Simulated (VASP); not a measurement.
# GaN (F-43m) in VASP: further runs, part 2 of 2

VASP 6.6.1. The steps go on from the part before.

**4. Relaxation of cell and atoms, r2SCAN**

This run uses another cell than the first one, of 11.44 Å³/atom.

Input file POSCAR:

```
GaN
1.0
    3.1869310000      0.0000000000      0.0000000000
    1.5934655000      2.7599632061      0.0000000000
    1.5934655000      0.9199877354      2.6021182652
Ga N
1 1
Direct
    0.0000000000      0.0000000000      0.0000000000
    0.7500000000      0.7500000000      0.7500000000
```

Input file INCAR.step1:

```
SYSTEM = GaN
ALGO = Normal ; EDIFF = 1E-5
EDIFFG = -0.005 ; ENCUT = 660
GGA = PE ; GGA_COMPAT = .FALSE.
IBRION = 2 ; ISIF = 3
ISMEAR = 0 ; LASPH = .TRUE.
LCHARG = .FALSE. ; LREAL = .FALSE.
LWAVE = .TRUE. ; NELM = 120
NELMIN = 4 ; NSW = 100
PREC = Accurate ; SIGMA = 0.01
```

Input file INCAR.step2:

```
SYSTEM = GaN
ALGO = Normal ; EDIFF = 1E-7
EDIFFG = -0.01 ; ENCUT = 660
GGA_COMPAT = .FALSE. ; IBRION = 2
ISIF = 3 ; ISMEAR = 0
ISTART = 1 ; LASPH = .TRUE.
LCHARG = .FALSE. ; LMIXTAU = .TRUE.
LREAL = .FALSE. ; LWAVE = .FALSE.
METAGGA = R2SCAN ; NELM = 120
NELMIN = 4 ; NSW = 80
PREC = Accurate ; SIGMA = 0.01
```

Input file KPOINTS:

```
k-points
0
G
  7 7 7
  0 0 0
```

Potentials or basis: VASP PAW PBE potentials, release 64 (Ga_d, N).

Command:

```sh
$ cat potpaw_PBE.64/Ga_d/POTCAR potpaw_PBE.64/N/POTCAR > POTCAR
$ cp INCAR.step1 INCAR
$ mpirun -np 1 vasp_std > vasp.out
$ cp INCAR.step2 INCAR
$ mpirun -np 1 vasp_std > vasp.out
```

OUTCAR:

```text
SYSTEM = GaN
   EDIFF = 1E-7
   EDIFFG = -0.01
   ENCUT = 660
   IBRION = 2
   ISIF = 3
   ISMEAR = 0
   ISTART = 1
   LASPH = .TRUE.
   LREAL = .FALSE.
   METAGGA = R2SCAN
   NELM = 120
   NELMIN = 4
   NSW = 80
   PREC = Accurate

 ion  position               nearest neighbor table
   1  0.000  0.000  0.000-   2 1.95   2 1.95   2 1.95   2 1.95
   2  0.750  0.750  0.750-   1 1.95   1 1.95   1 1.95   1 1.95

  LATTYP: Found a face centered cubic cell.
 ALAT       =     4.5070010425

  Lattice vectors:

 A1 = (   3.1869310000,   0.0000000000,   0.0000000000)
 A2 = (   1.5934655000,   2.7599632061,   0.0000000000)
 A3 = (   1.5934655000,   0.9199877354,   2.6021182652)

Analysis of symmetry for initial positions (statically):
=====================================================================
 Subroutine PRICEL returns:
 Original cell was already a primitive cell.

 Routine SETGRP: Setting up the symmetry group for a
 face centered cubic supercell.

 Subroutine GETGRP returns: Found 24 space group operations
 (whereof 24 operations were pure point group operations)
 out of a pool of 48 trial point group operations.
[... 172 lines left out ...]
      5      -8.4655      2.00000
      6      -8.4655      2.00000
      7       5.0176      2.00000
      8       5.0176      2.00000
      9       5.0176      2.00000
     10       7.1365      0.00000
     11      16.0205      0.00000
     12      16.0205      0.00000
     13      16.0205      0.00000
[... 290 lines left out ...]
  band No.  band energies     occupation
      1     -10.5425      2.00000
      2      -8.6650      2.00000
      3      -8.6045      2.00000
      4      -8.4868      2.00000
      5      -8.4466      2.00000
      6      -6.7454      2.00000
      7      -0.8239      2.00000
      8       0.7776      2.00000
      9       2.1928      2.00000
     10      11.5448      0.00000
     11      13.7760      0.00000
     12      16.0545      0.00000
     13      17.5188      0.00000

------------------------ aborting loop because EDIFF is reached ----------------------------------------

  FORCE on cell =-STRESS in cart. coord.  units (eV):
  Direction    XX          YY          ZZ          XY          YZ          ZX
  --------------------------------------------------------------------------------------
  -------------------------------------------------------------------------------------
  Total       -0.0076949     -0.0076949     -0.0076949      0.0000000     -0.0000000     -0.0000000
  in kB       -0.5386516     -0.5386516     -0.5386516      0.0000000     -0.0000000     -0.0000000
  external PRESSURE =      -0.5386516 kB  Pullay stress =       0.0000000 kB

 VOLUME and BASIS-vectors are now :
 -----------------------------------------------------------------------------
  energy-cutoff  :      660.00
  volume of cell :       22.89
      direct lattice vectors                 reciprocal lattice vectors
     3.186931000  0.000000000  0.000000000     0.313781503 -0.181161835 -0.128100762
     1.593465500  2.759963206  0.000000000     0.000000000  0.362323671 -0.128100762
     1.593465500  0.919987735  2.602118265     0.000000000  0.000000000  0.384302287

 POSITION                                       TOTAL-FORCE (eV/Angst)
 -----------------------------------------------------------------------------------
      0.00000      0.00000      0.00000         0.000000     -0.000000      0.000000
      4.78040      2.75996      1.95159        -0.000000      0.000000     -0.000000
 -----------------------------------------------------------------------------------
    total drift:                                0.000002      0.000001      0.000001

  FREE ENERGIE OF THE ION-ELECTRON SYSTEM (eV)
  ---------------------------------------------------
  free  energy   TOTEN  =       -21.8969222867 eV

  energy  without entropy=      -21.8969222867  energy(sigma->0) =      -21.89692229

 reached required accuracy - stopping structural energy minimisation
```

OSZICAR.step1:

```text
N       E                     dE             d eps       ncg     rms          rms(c)
DAV:   1     0.989160481847E+02    0.98916E+02   -0.11161E+04   568   0.284E+03
DAV:   2    -0.537277041266E+01   -0.10429E+03   -0.95807E+02   580   0.394E+02
DAV:   3    -0.139499487582E+02   -0.85772E+01   -0.85130E+01   575   0.102E+02
DAV:   4    -0.141457781688E+02   -0.19583E+00   -0.19542E+00   613   0.159E+01
[... 31 lines left out ...]
       N       E                     dE             d eps       ncg     rms          rms(c)
DAV:   1    -0.121547674745E+02   -0.12125E-03   -0.13402E-03   615   0.103E+00    0.609E-02
DAV:   2    -0.121546893564E+02    0.78118E-04   -0.12911E-04   625   0.383E-01    0.275E-02
DAV:   3    -0.121546701403E+02    0.19216E-04   -0.21684E-05   423   0.188E-01    0.667E-03
DAV:   4    -0.121546680681E+02    0.20722E-05   -0.33539E-06   265   0.266E-02
   5 F= -.12154668E+02 E0= -.12154668E+02  d E =-.922502E-02
```

Run time: 69 s. Hardware: 1 thread of Intel Xeon 8481C, shared host; peak memory 0.17 GiB.

What came out:

- Free energy: -21.8969 eV
- Pressure after relaxing: -0.1 GPa
- Band gap on the k mesh: 2.12 eV

Final structure:
```
Ga N
1.0
     3.18693    0.00000    0.00000
     1.59347    2.75996    0.00000
     1.59347    0.91999    2.60212
Ga N
1 1
Direct
  0.00000 0.00000 0.00000
  0.75000 0.75000 0.75000
```

Levels at points of the mesh, in eV from the valence-band top:
| k point | band 6 | band 7 | band 8 | band 9 | band 10 | band 11 | band 12 | band 13 |
| --- | --- | --- | --- | --- | --- | --- | --- | --- |
| (0.00, 0.00, 0.00) | -13.48 | 0.00 | 0.00 | 0.00 | 2.12 | 11.00 | 11.00 | 11.00 |

Caveat: the relaxation stopped at its first step, so nothing moved; the PAW data sets were made with another functional, which shifts forces and pressure a little.

**5. Summary**

| task | cell | gap on the mesh (eV) | pressure (GPa) |
| --- | --- | --- | --- |
| single point | a = 3.092 Å, angles 60.0°, 2 atoms | 2.72 | 21.5 |
| relaxation of cell and atoms | relaxed to 20 GPa from a = 3.187 Å, angles 60.0°, 2 atoms | 2.69 | 19.9 |
| relaxation of cell and atoms | relaxed from a = 3.187 Å, angles 60.0°, 2 atoms | 2.12 | -0.1 |

Alike in all rows: level r2SCAN; potentials or basis VASP PAW PBE potentials, release 64 (Ga_d, N); no spin polarisation; k mesh 7 × 7 × 7; cutoff (eV) 660; smearing gaussian 0.01 eV.

Caveats: the PAW data sets were made with another functional, which shifts forces and pressure a little; the cell stands under pressure (at least some runs); the cell is relaxed towards a set pressure, so the run minimises the enthalpy, not the energy (at least some runs); the relaxation stopped at its first step, so nothing moved (at least some runs).

Total energies depend on the potentials used, so only differences within one code and one set of settings carry meaning.
